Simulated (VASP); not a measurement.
## SiO2: single point with PBE

SiO2:

```
CELL_PARAMETERS angstrom
10.12104 0.00000 0.00000
-5.06052 8.76508 0.00000
0.00000 0.00000 5.54135
ATOMIC_POSITIONS crystal
Si 0.24618 0.99504 0.00106
Si 0.25000 0.49563 0.99986
Si 0.74923 0.99761 0.00808
Si 0.74048 0.48767 0.00971
Si 0.24990 0.24882 0.67373
Si 0.25724 0.75042 0.66440
Si 0.74991 0.25009 0.67027
Si 0.75198 0.74984 0.66817
Si 0.99362 0.24784 0.33828
Si 0.00619 0.75241 0.33249
Si 0.50194 0.25471 0.33666
Si 0.49768 0.74681 0.33557
O 0.10746 0.39543 0.17367
O 0.10829 0.90199 0.16359
O 0.60735 0.39960 0.17616
O 0.60005 0.89408 0.17380
O 0.10548 0.21211 0.49729
O 0.09845 0.70198 0.50806
O 0.60327 0.20697 0.50256
O 0.60214 0.70647 0.49709
O 0.21206 0.10901 0.83222
O 0.20813 0.60406 0.83128
O 0.70166 0.09867 0.82536
O 0.70074 0.60068 0.83752
O 0.39273 0.10064 0.16690
O 0.39760 0.61085 0.15842
O 0.89046 0.10095 0.16416
O 0.89807 0.59874 0.15925
O 0.39794 0.29384 0.50713
O 0.39374 0.78592 0.50146
O 0.88804 0.28367 0.49576
O 0.89665 0.79411 0.50096
O 0.29418 0.39603 0.83345
O 0.29010 0.89424 0.82575
O 0.79281 0.39209 0.82844
O 0.79173 0.89726 0.83500
```

This cell differs from its parent crystal: atoms moved at random.

| Property | Result |
| --- | --- |
| Program | VASP 6.6.1 |
| Task | single point |
| Functional | PBE |
| Potentials or basis | VASP PAW PBE potentials, release 64 (Si, O) |
| Cutoff | 460 eV |
| k mesh | 1 × 1 × 1 |
| Occupations | gaussian, width 0.03 eV |
| Spin | no spin polarisation |

```
Pressure               : 4.8 GPa
Largest force          : 7.145 eV/Å
Band gap on the k mesh : 5.49 eV
```

Forces on the atoms (eV/Å):
```
Si   2.094  2.659 -2.567
Si  -0.997  1.644  0.048
Si  -2.711 -0.793 -2.050
Si   3.245  4.845 -4.129
Si  -0.789  1.128 -2.433
Si  -3.342 -1.317  0.965
Si  -0.403 -2.451 -0.896
Si  -1.234 -0.595  0.326
Si   2.068 -0.147 -1.463
Si  -1.604 -1.480 -0.402
Si  -0.414 -3.064  0.532
Si   0.659  0.564 -0.366
O   -0.606 -0.394  0.059
O   -2.292 -2.648  2.324
O   -2.459 -1.797  1.836
O    0.316  1.045 -0.638
O    0.409 -0.358  0.619
O    1.065  0.452  0.061
O   -0.596  0.130 -0.566
O    1.363 -0.192  1.020
O    0.621 -2.685  1.760
O    0.539 -1.158  0.773
O    0.746 -0.832  1.218
O    0.801 -0.812  0.543
O    0.683  1.565  0.844
O   -0.115 -1.451 -0.613
O    1.702  1.936  1.727
O   -0.040  1.045  0.735
O    0.002  0.297 -0.289
O    1.153  0.957 -1.001
O   -0.444  0.917  0.350
O    1.246  0.067 -1.000
O    0.292  0.278  0.178
O   -0.235  0.919  0.647
O   -1.221  2.297  2.201
O    0.496 -0.569 -0.353
```

Stress tensor (GPa, compression positive):
```
 5.06  1.52 -3.68
 1.52  4.61 -1.22
-3.68 -1.22  4.81
```

Levels at points of the mesh, in eV from the valence-band top:
| k point | band 92 | band 93 | band 94 | band 95 | band 96 | band 97 | band 98 | band 99 | band 100 | band 101 |
| --- | --- | --- | --- | --- | --- | --- | --- | --- | --- | --- |
| (0.00, 0.00, 0.00) | -0.41 | -0.30 | -0.16 | -0.09 | 0.00 | 5.49 | 7.42 | 7.49 | 7.64 | 8.30 |

Run time: 11 s on 8 MPI ranks on Intel(R) Xeon(R) Platinum 8259CL CPU @ 2.50GHz (Skylake/Cascade Lake) (shared host), peak memory 0.14 GiB a rank.

Caveat: the k points lie up to 1.13 Å⁻¹ apart; the cell differs from its parent crystal (atoms moved at random); the cutoff is under 1.25 times the usual one of these potentials, so pressure, stress and relaxed cells hold a basis-set (Pulay) error; an odd mesh through Γ misses points on the zone boundary, where band edges can lie; forces of over 1 eV/Å act on the atoms, so gaps and moduli don't describe the material at rest.
